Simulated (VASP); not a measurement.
# CoO (R3m) in VASP: further runs

CoO is run at these levels: PBE; tasks: single point.

Program: VASP 6.6.1. These are calculated values, not measurements. Logs are shortened: lines on timing, memory, paths and dates and some standing lists are left out, and cuts for length are marked.

**1. The cell of the first run**

Symmetry: R3m, No. 160, trigonal system. Conventional cell: a = 3.204 Å, b = 3.204 Å, c = 7.699 Å, α = 90.00°, β = 90.00°, γ = 120.00°. Within 2.5 Å of Co (site symmetry 3m) lie 4 O at 1.91 to 1.96 Å. Within 2.5 Å of O (site symmetry 3m) lie 4 Co at 1.91 to 1.96 Å.

**2. Single point, PBE**

INCAR reads:

```
SYSTEM = CoO
PREC = Accurate
ENCUT = 520
EDIFF = 1E-6
ISMEAR = -1
SIGMA = 0.05
LREAL = .FALSE.
LASPH = .TRUE.
NELM = 80
ALGO = Normal
ISIF = 2
LWAVE = .FALSE.
LCHARG = .FALSE.
GGA = PE
NBANDS = 14
```

KPOINTS reads:

```
regular mesh
0
G
  10 10 10
  0 0 0
```

POSCAR reads:

```
CoO
1.0
    1.6022198417      0.9250420569      2.5664708903
   -1.6022198417      0.9250420569      2.5664708903
    0.0000000000     -1.8500841138      2.5664708903
Co O
1 1
Direct
    0.9989783200      0.9989783200      0.9989783200
    0.7510210300      0.7510210300      0.7510210300
```

Potentials or basis: VASP PAW PBE potentials, release 64 (Co, O).

Launch:

```bash
> cat potpaw_PBE.64/Co/POTCAR potpaw_PBE.64/O/POTCAR > POTCAR
> mpirun -np 1 vasp_std > vasp.out
```

OUTCAR:

```text
SYSTEM = CoO
   PREC = Accurate
   ENCUT = 520
   EDIFF = 1E-6
   ISMEAR = -1
   LREAL = .FALSE.
   LASPH = .TRUE.
   NELM = 80
   ISIF = 2
   GGA = PE

 ion  position               nearest neighbor table
   1  0.999  0.999  0.999-   2 1.91   2 1.96   2 1.96   2 1.96
   2  0.751  0.751  0.751-   1 1.91   1 1.96   1 1.96   1 1.96

  LATTYP: Found a trigonal (rhomboedric) cell.
 ALAT       =     3.1637926700
 COS(alpha) =     0.4870699110

  Lattice vectors:

 A1 = (   1.6022198417,   0.9250420569,   2.5664708903)
 A2 = (  -1.6022198417,   0.9250420569,   2.5664708903)
 A3 = (   0.0000000000,  -1.8500841138,   2.5664708903)

Analysis of symmetry for initial positions (statically):
=====================================================================
 Subroutine PRICEL returns:
 Original cell was already a primitive cell.

 Routine SETGRP: Setting up the symmetry group for a
 trigonal (rhombohedral) supercell.

 Subroutine GETGRP returns: Found  6 space group operations
 (whereof  6 operations were pure point group operations)
 out of a pool of 12 trial point group operations.

The static configuration has the point symmetry C_3v.

Analysis of symmetry for dynamics (positions and initial velocities):
=====================================================================
 Subroutine PRICEL returns:
 Original cell was already a primitive cell.

 Routine SETGRP: Setting up the symmetry group for a
 trigonal (rhombohedral) supercell.

 Subroutine GETGRP returns: Found  6 space group operations
 (whereof  6 operations were pure point group operations)
 out of a pool of 12 trial point group operations.

The dynamic configuration has the point symmetry C_3v.

 Subroutine INISYM returns: Found  6 space group operations
 (whereof  6 operations are pure point group operations),
 and found     1 'primitive' translations

----------------------------------------------------------------------------------------

                                     Primitive cell

  volume of cell :      22.8229

  direct lattice vectors                    reciprocal lattice vectors
     1.602219842  0.925042057  2.566470890     0.312067038  0.180171988  0.129880037
    -1.602219842  0.925042057  2.566470890    -0.312067038  0.180171988  0.129880037
     0.000000000 -1.850084114  2.566470890     0.000000000 -0.360343977  0.129880037

  length of vectors
     3.163792670  3.163792670  3.163792670     0.383036037  0.383036037  0.383036037

  position of ions in fractional coordinates (direct lattice)
     0.998978320  0.998978320  0.998978320
     0.751021030  0.751021030  0.751021030

  ion indices of the primitive-cell ions
   primitive index   ion index
                 1           1
                 2           2

----------------------------------------------------------------------------------------

 KPOINTS: regular mesh

Automatic generation of k-mesh.
 Grid dimensions read from file:
 generate k-points for:   10   10   10

 Generating k-lattice:

  Cartesian coordinates                     Fractional coordinates (reciprocal lattice)
     0.031206704  0.018017199  0.012988004     0.100000000  0.000000000  0.000000000
    -0.031206704  0.018017199  0.012988004     0.000000000  0.100000000  0.000000000
     0.000000000 -0.036034398  0.012988004     0.000000000  0.000000000  0.100000000

  Length of vectors
     0.038303604  0.038303604  0.038303604

  Shift w.r.t. Gamma in fractional coordinates (k-lattice)
     0.000000000  0.000000000  0.000000000

 Subroutine IBZKPT returns following result:
 ===========================================

 Found    116 irreducible k-points:

 Following reciprocal coordinates:
            Coordinates               Weight
  0.000000  0.000000  0.000000      1.000000
  0.100000  0.000000 -0.000000      6.000000
  0.200000  0.000000 -0.000000      6.000000
  0.300000  0.000000  0.000000      6.000000
  0.400000 -0.000000 -0.000000      6.000000
  0.500000  0.000000 -0.000000      3.000000
[... 16 lines left out ...]
  0.300000  0.300000  0.000000      6.000000
  0.400000  0.300000  0.000000     12.000000
 [... further k-points ...]
   k-points           NKPTS =    116   k-points in BZ     NKDIM =    116   number of bands    NBANDS=     14
   number of dos      NEDOS =    301   number of ions     NIONS =      2
   total plane-waves  NPLWV =  13824
   dimension x,y,z NGX =    24 NGY =   24 NGZ =   24
   dimension x,y,z NGXF=    48 NGYF=   48 NGZF=   48
   ions per type =               1   1
   NGX,Y,Z   is equivalent  to a cutoff of  12.61, 12.61, 12.61 a.u.
   NGXF,Y,Z  is equivalent  to a cutoff of  25.22, 25.22, 25.22 a.u.
 SYSTEM =  CoO
   PREC   = accura    normal or accurate (medium, high low for compatibility)
   ISTART =      0    job   : 0-new  1-cont  2-samecut
   ICHARG =      2    charge: 1-file 2-atom 10-const
   ISPIN  =      1    spin polarized calculation?
   LNONCOLLINEAR =      F non collinear calculations
[... 28 lines left out ...]
   LORBIT       =      0    0 simple, 1 ext, 2 COOP (PROOUT), +10 PAW based schemes
   GGA     = PE    functional components
   LHFCALC =     F    Hartree Fock is set to
   AEXX    =    0.0000 exact exchange contribution
   IVDW    =     0    specifies the selected vdW correction
   LEPSILON=     F    determine dielectric tensor
   LRPA    =     F    only Hartree local field effects (RPA)
 non-spin polarized calculation
  energy-cutoff  :      520.00
  volume of cell :       22.82
 maximum number of plane-waves:       628
   NGX = 11   NGY = 11   NGZ = 11

 number of electron      15.0000010 magnetization

 Free energy of the ion-electron system (eV)
  ---------------------------------------------------
  ext. energy  EPLUGINS =         0.00000000
  ---------------------------------------------------
  free energy    TOTEN  =       -13.00452107 eV

  energy without entropy =      -12.97759355  energy(sigma->0) =      -12.99105731

 E-fermi :   6.1605     XC(G=0): -11.2628

 val. band max:        6.1595686047   @ k =   0.4000   0.3000   0.0000
 cond. band min:       6.1807344171   @ k =  -0.4000   0.5000   0.2000
 fundamental gap:      0.0211658124
 Fermi energy:         6.1605355932

 k-point     1 :       0.0000    0.0000    0.0000
  band No.  band energies     occupation
      1     -14.1990      2.00000
      2       0.1953      2.00000
      3       0.2698      2.00000
      4       0.2698      2.00000
      5       4.8775      2.00000
      6       4.8775      2.00000
      7       6.3465      0.04735
      8       7.3494      0.00000
      9       7.3494      0.00000
     10       7.4441      0.00000
     11      20.2947      0.00000
     12      20.2947      0.00000
     13      20.8714      0.00000
     14      26.4063      0.00000

 k-point     2 :       0.1000    0.0000   -0.0000
  band No.  band energies     occupation
      1     -14.1435      2.00000
      2       0.0672      2.00000
      3       0.2389      2.00000
      4       0.2965      2.00000
      5       4.8596      2.00000
      6       4.8598      2.00000
      7       6.6022      0.00029
      8       7.3025      0.00000
      9       7.3312      0.00000
     10       7.3990      0.00000
     11      19.3355      0.00000
     12      20.3943      0.00000
     13      20.9046      0.00000
     14      25.3155      0.00000

 k-point     3 :       0.2000    0.0000   -0.0000
  band No.  band energies     occupation
      1     -13.9964      2.00000
      2      -0.3321      2.00000
      3       0.3124      2.00000
      4       0.3624      2.00000
      5       4.8383      2.00000
      6       4.8394      2.00000
      7       6.4146      0.01234
      8       7.1588      0.00000
      9       7.2170      0.00000
     10       8.1435      0.00000
     11      17.4349      0.00000
     12      20.5051      0.00000
     13      20.9445      0.00000
     14      24.6237      0.00000
[... 324 lines left out ...]
 k-point    23 :       0.3000    0.3000    0.0000
  band No.  band energies     occupation
      1     -13.6810      2.00000
      2      -0.8519      2.00000
      3       0.5506      2.00000
      4       0.5966      2.00000
      5       4.3200      2.00000
      6       5.1055      2.00000
      7       6.3099      0.09599
      8       6.3313      0.06360
      9       6.3851      0.02217
     10       9.8867      0.00000
     11      17.6860      0.00000
     12      18.3242      0.00000
     13      19.9849      0.00000
     14      20.3102      0.00000

 k-point    24 :       0.4000    0.3000    0.0000
  band No.  band energies     occupation
      1     -13.5620      2.00000
      2      -0.9177      2.00000
      3       0.6153      2.00000
      4       0.6360      2.00000
      5       4.3002      2.00000
      6       5.1439      2.00000
      7       5.6726      1.99988
      8       6.1596      1.00967
      9       6.2689      0.20545
     10      10.8368      0.00000
     11      16.7745      0.00000
     12      17.5978      0.00000
     13      20.3794      0.00000
     14      20.7089      0.00000

 [... further k-points ...]

------------------------ aborting loop because EDIFF is reached ----------------------------------------

  FORCE on cell =-STRESS in cart. coord.  units (eV):
  Direction    XX          YY          ZZ          XY          YZ          ZX
  --------------------------------------------------------------------------------------
  -------------------------------------------------------------------------------------
  Total       -2.1023980     -2.1023980     -1.7281179     -0.0000000     -0.0000000      0.0000000
  in kB     -147.5891202   -147.5891202   -121.3145188     -0.0000000     -0.0000000      0.0000000
  external PRESSURE =    -138.8309198 kB  Pullay stress =       0.0000000 kB

 VOLUME and BASIS-vectors are now :
 -----------------------------------------------------------------------------
  energy-cutoff  :      520.00
  volume of cell :       22.82
      direct lattice vectors                 reciprocal lattice vectors
     1.602219842  0.925042057  2.566470890     0.312067038  0.180171988  0.129880037
    -1.602219842  0.925042057  2.566470890    -0.312067038  0.180171988  0.129880037
     0.000000000 -1.850084114  2.566470890     0.000000000 -0.360343977  0.129880037

 POSITION                                       TOTAL-FORCE (eV/Angst)
 -----------------------------------------------------------------------------------
      0.00000      0.00000      7.69155         0.000000      0.000000      0.205447
      0.00000      0.00000      5.78242         0.000000     -0.000000     -0.205447
 -----------------------------------------------------------------------------------
    total drift:                               -0.000000      0.000000     -0.000032

  FREE ENERGIE OF THE ION-ELECTRON SYSTEM (eV)
  ---------------------------------------------------
  free  energy   TOTEN  =       -13.0045210699 eV

  energy  without entropy=      -12.9775935484  energy(sigma->0) =      -12.99105731
```

It took 11 s on 1 thread of Intel Xeon 6975P-C (Granite Rapids), shared host; peak memory 0.16 GiB.

Results:

* Free energy: -13.0045 eV
* Pressure: -13.9 GPa
* Largest force: 0.205 eV/Å

Forces in eV/Å, atoms in the order of the input:
```
Co   0.000  0.000  0.205
O    0.000  0.000 -0.205
```

Stress tensor (GPa, compression positive):
```
-14.76   0.00   0.00
  0.00 -14.76   0.00
  0.00   0.00 -12.13
```

Levels at points of the mesh, in eV from the Fermi level:
```tsv
k point	band 5	band 6	band 7	band 8	band 9	band 10
(0.00, 0.00, 0.00)	-1.28	-1.28	0.19	1.19	1.19	1.28
(0.50, 0.00, 0.00)	-1.14	-1.11	-1.09	0.40	0.44	5.80
(0.50, 0.50, 0.00)	-1.94	-0.93	-0.77	-0.49	-0.41	5.56
(0.50, 0.50, 0.50)	-1.23	-1.13	-1.13	0.30	0.30	5.76
```

Caveat: an odd number of electrons without spin polarisation forces a metal; a magnetic or distorted state may lie lower; the run has no spin polarisation; semilocal functionals often make such compounds metallic where correlation or magnetic order opens a gap, which also shifts bond lengths. With open d or f shells a metallic result of PBE can be an artefact of self-interaction; +U or a hybrid may open a gap.

**3. Single point, PBE, collinear spin, ferromagnetic start**

INCAR reads:

```
SYSTEM = CoO
ALGO = Normal
EDIFF = 1E-6
ENCUT = 520
GGA = PE
ISIF = 2
ISMEAR = -1
ISPIN = 2
LASPH = .True.
LCHARG = .False.
LMAXMIX = 4
LORBIT = 11
LREAL = .False.
LWAVE = .False.
MAGMOM = 1.71 0
NBANDS = 18
NELM = 150
PREC = Accurate
SIGMA = 0.05
```

KPOINTS reads:

```
k-points
0
Gamma
  10 10 10
  0 0 0
```

POSCAR is that of step 2.

Potentials or basis: VASP PAW PBE potentials, release 64 (Co, O).

Launch:

```bash
> cat potpaw_PBE.64/Co/POTCAR potpaw_PBE.64/O/POTCAR > POTCAR
> mpirun -np 1 vasp_std > vasp.out
```

Wall time 31 s (1 thread of Intel Xeon 6975P-C (Granite Rapids), shared host); peak memory 0.2 GiB.

It converged, with:

```yaml
Free_energy: -13.3693 eV
Pressure: -0.4 GPa
Largest_force: 0.263 eV/Å
Net_moment: 2.74 μB per cell
Site_moments: Co +2.36; O +0.29 μB
Valence_electrons_inside_the_program's_atomic_spheres: Co 8.01; O 4.99
```

Forces on the atoms (eV/Å):
```
Co   0.000  0.000  0.263
O    0.000  0.000 -0.263
```

Stress tensor (GPa, compression positive):
```
-2.15  0.00  0.00
 0.00 -2.15  0.00
 0.00  0.00  3.23
```

Levels at points of the mesh, in eV from the Fermi level:
Spin up:
| k point | band 5 | band 6 | band 7 | band 8 | band 9 | band 10 | band 11 | band 12 | band 13 | band 14 |
| --- | --- | --- | --- | --- | --- | --- | --- | --- | --- | --- |
| (0.00, 0.00, 0.00) | -2.18 | -2.18 | 0.17 | 0.28 | 0.28 | 0.44 | 14.06 | 14.06 | 14.64 | 20.13 |
| (0.50, 0.00, 0.00) | -2.47 | -2.13 | -2.12 | -0.50 | -0.45 | 5.77 | 6.96 | 13.58 | 13.93 | 17.55 |
| (0.50, 0.50, 0.00) | -3.14 | -1.89 | -1.80 | -1.66 | -1.49 | 5.23 | 9.98 | 11.17 | 14.18 | 14.50 |
| (0.50, 0.50, 0.50) | -2.54 | -2.16 | -2.16 | -0.61 | -0.61 | 5.74 | 7.28 | 13.48 | 13.48 | 17.27 |
Spin down:
| k point | band 3 | band 4 | band 5 | band 6 | band 7 | band 8 | band 9 | band 10 |
| --- | --- | --- | --- | --- | --- | --- | --- | --- |
| (0.00, 0.00, 0.00) | -4.92 | -4.92 | -0.53 | -0.53 | 0.69 | 2.62 | 2.62 | 2.70 |
| (0.50, 0.00, 0.00) | -4.76 | -4.73 | -0.31 | -0.29 | 0.31 | 1.77 | 1.80 | 6.24 |
| (0.50, 0.50, 0.00) | -4.48 | -4.44 | -0.76 | -0.15 | 0.02 | 0.95 | 1.01 | 6.24 |
| (0.50, 0.50, 0.50) | -4.68 | -4.68 | -0.27 | -0.27 | 0.14 | 1.65 | 1.65 | 6.19 |

Caveat: a cell with one magnetic atom can't hold antiferromagnetic order, which such compounds often take; semilocal functionals often make such compounds metallic where correlation or magnetic order opens a gap, which also shifts bond lengths. With open d or f shells a metallic result of PBE can be an artefact of self-interaction; +U or a hybrid may open a gap.

**4. Single point, PBE, collinear spin, ferromagnetic start**

INCAR reads:

```
SYSTEM = CoO
PREC = Accurate
ENCUT = 600
EDIFF = 1E-6
ISMEAR = -1
SIGMA = 0.05
LREAL = .FALSE.
LASPH = .TRUE.
NELM = 200
ALGO = Normal
ISIF = 2
LWAVE = .FALSE.
LCHARG = .TRUE.
ISPIN = 2
MAGMOM = 2.5 0
LORBIT = 11
NUPDOWN = 2.5
LMAXMIX = 4
GGA = PE
LELF = .TRUE.
LVHAR = .TRUE.
NBANDS = 22
GGA_COMPAT = .FALSE.
```

KPOINTS reads:

```
Automatic mesh
0
G
  9 9 9
  0 0 0
```

POSCAR is that of step 3.

Potentials or basis: VASP PAW PBE potentials, release 64 (Co_sv, O).

Launch:

```bash
> cat potpaw_PBE.64/Co_sv/POTCAR potpaw_PBE.64/O/POTCAR > POTCAR
> mpirun -np 1 vasp_std > vasp.out
```

Run time: 67 s. Hardware: 1 thread of Intel Xeon 6975P-C (Granite Rapids), shared host; peak memory 0.22 GiB.

Results (log left out):

```yaml
Free_energy: -13.4399 eV
Pressure: -4.4 GPa
Largest_force: 0.218 eV/Å
Net_moment: 2.50 μB per cell
Site_moments: Co +2.13; O +0.23 μB
Valence_electrons_inside_the_program's_atomic_spheres: Co 14.95; O 4.98
```

Forces on the atoms (eV/Å):
```
Co   0.000  0.000  0.218
O    0.000  0.000 -0.218
```

Stress tensor (GPa, compression positive):
```
-6.03  0.00  0.00
 0.00 -6.03  0.00
 0.00  0.00 -1.26
```

Caveat: the total moment is fixed, so each spin has its own Fermi level; a cell with one magnetic atom can't hold antiferromagnetic order, which such compounds often take.

**5. Single point, PBE, collinear spin, zero start**

INCAR reads:

```
PREC     = Accurate       # precision mode
ENCUT    = 600            # plane-wave cutoff, eV
EDIFF    = 1E-6           # SCF threshold, eV
ISMEAR   = -1             # smearing method
SIGMA    = 0.05           # smearing width, eV
LREAL    = False          # projectors in reciprocal space
LASPH    = True           # aspherical terms in the spheres
NELM     = 200            # most SCF steps
ALGO     = Normal         # electronic algorithm
ISIF     = 2              # what is computed and relaxed
LWAVE    = False          # write WAVECAR
LCHARG   = False          # write CHGCAR
ISPIN    = 2              # spin polarisation
MAGMOM   = 0 0            # initial moments
LORBIT   = 11             # projections on sites
NUPDOWN  = 0.0            # fixed moment
LMAXMIX  = 4              # l up to which the mixer works
GGA      = PE             # functional
NBANDS   = 22             # bands
GGA_COMPAT= False
```

KPOINTS reads:

```
regular mesh
0
Gamma
  9 9 9
```

POSCAR is that of step 4.

Launch:

```bash
> cat potpaw_PBE.64/Co_sv/POTCAR potpaw_PBE.64/O/POTCAR > POTCAR
> mpirun -np 1 vasp_std > vasp.out
```

It took 83 s on 1 thread of Intel Xeon Platinum 8488C (Sapphire Rapids), shared host; peak memory 0.22 GiB.

The run converged. Its results:

```
Free energy                                           : -13.0682 eV
Pressure                                              : -15.7 GPa
Largest force                                         : 0.198 eV/Å
Net moment                                            : 0.00 μB per cell
Valence electrons inside the program's atomic spheres : Co 14.99; O 4.94
```

Forces in eV/Å, atoms in the order of the input:
```
Co   0.000  0.000  0.198
O    0.000  0.000 -0.198
```

Stress tensor (GPa, compression positive):
```
-16.55   0.00   0.00
  0.00 -16.55   0.00
  0.00   0.00 -14.00
```

Caveat: the total moment is fixed, so each spin has its own Fermi level.

**6. The runs side by side**

```csv
potentials or basis,spin,fixed moment (μB),k mesh,cutoff (eV),second run,gap on the mesh (eV),pressure (GPa),moment (μB),largest force (eV/Å)
"VASP PAW PBE potentials, release 64 (Co, O)",off,-,10 × 10 × 10,520,-,none,-13.9,-,0.21
"VASP PAW PBE potentials, release 64 (Co, O)","collinear, ferromagnetic start",-,10 × 10 × 10,520,-,none,-0.4,2.74,0.26
"VASP PAW PBE potentials, release 64 (Co_sv, O)","collinear, ferromagnetic start",2.5,9 × 9 × 9,600,valence_matched,-,-4.4,2.50,0.22
"VASP PAW PBE potentials, release 64 (Co_sv, O)","collinear, zero start",0.0,9 × 9 × 9,600,valence_matched,-,-15.7,0.00,0.20
```

Alike in all rows: task single point; level PBE; cell as given; smearing fermi-dirac 0.05 eV.

Caveats: semilocal functionals often make such compounds metallic where correlation or magnetic order opens a gap, which also shifts bond lengths (some runs); a cell with one magnetic atom can't hold antiferromagnetic order, which such compounds often take (some runs); the total moment is fixed, so each spin has its own Fermi level (some runs); an odd number of electrons without spin polarisation forces a metal (some runs); a magnetic or distorted state may lie lower (some runs).

Absolute energies hang on the potentials; compare differences alone.
